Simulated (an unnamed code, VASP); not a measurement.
Two plane-wave programs on SiO2

```
Si O
1.0
     0.01947    2.28364    2.28364
     2.28364    0.01947    2.28364
     2.28364    2.28364    0.01947
Si O
1 2
Direct
  0.00000 0.00000 0.00000
  0.25037 0.25037 0.25037
  0.74963 0.74963 0.74963
```

Change from the starting cell: shear_111 strain +1.3%.

Alike in both runs: task single point; functional PBE; k mesh 10 × 10 × 10; occupations fermi-dirac, width 0.02 eV; no spin polarisation.

|  | VASP | unnamed code |
| --- | --- | --- |
| version | VASP 6.6.1 | unnamed code |
| potentials or method | VASP PAW PBE potentials, release 64 (Si, O) | plane waves, PAW |
| plane-wave cutoff (eV) | 520 | 420 |
| valence electrons in the cell | 16 | 16 |

|  | VASP | unnamed code | unnamed code less VASP |
| --- | --- | --- | --- |
| gap on the k mesh at the Fermi level (eV) | 2.05 | 2.07 | +0.025 |
| pressure (GPa) | 6.5 | 6.1 | -0.38 |
| traceless stress, the component that is largest in VASP (GPa) | 0.97 | 1.00 | +0.024 |
| rms of the force components (eV/Å) | 0.006 | 0.006 | -0.0006 |

Atom by atom the forces differ by 0.001 eV/Å (rms over components).
